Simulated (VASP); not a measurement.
KCaF3, 5 atoms in the cell. It takes space group Pm-3m (No. 221, cubic). Conventional cell: a = 4.555 Å, b = 4.555 Å, c = 4.555 Å, α = 90.00°, β = 90.00°, γ = 90.00°. K (site symmetry m-3m) has 12 F at 3.22 Å and 8 Ca at 3.94 Å within 4.2 Å. Within 3.0 Å of Ca (site symmetry m-3m) lie 6 F at 2.28 Å. F (site symmetry 4/mmm) has 2 Ca at 2.28 Å within 3.0 Å. 

| Quantity | Value |
| --- | --- |
| Program | VASP 6.6.1 |
| Task | single point |
| Functional | LDA |
| Potentials or basis | VASP PAW LDA potentials, release 64 (K_sv, Ca_sv, F) |
| Cutoff | 600 eV |
| k mesh | 4 × 4 × 4 |
| Occupations | gaussian, width 0.01 eV |
| Spin | no spin polarisation |
| Dipole correction | no |
| Further INCAR settings | ALGO = Normal; EDIFF = 1e-06; NBANDS = 28 |

Potentials or basis: VASP PAW LDA potentials, release 64 (K_sv, Ca_sv, F).

The run is started by

```sh
$ cat potpaw_LDA.64/K_sv/POTCAR potpaw_LDA.64/Ca_sv/POTCAR potpaw_LDA.64/F/POTCAR > POTCAR
$ mpirun -np 1 vasp_std > vasp.out
```

Hardware: 1 thread of AMD EPYC (Zen 3), with other jobs on the host.

Q: Estimate the wall time of this run.

A: It took 31 s on 1 thread of AMD EPYC (Zen 3), with other jobs on the host, peak memory 0.16 GiB. Counts: scf iterations 13, k points 10.
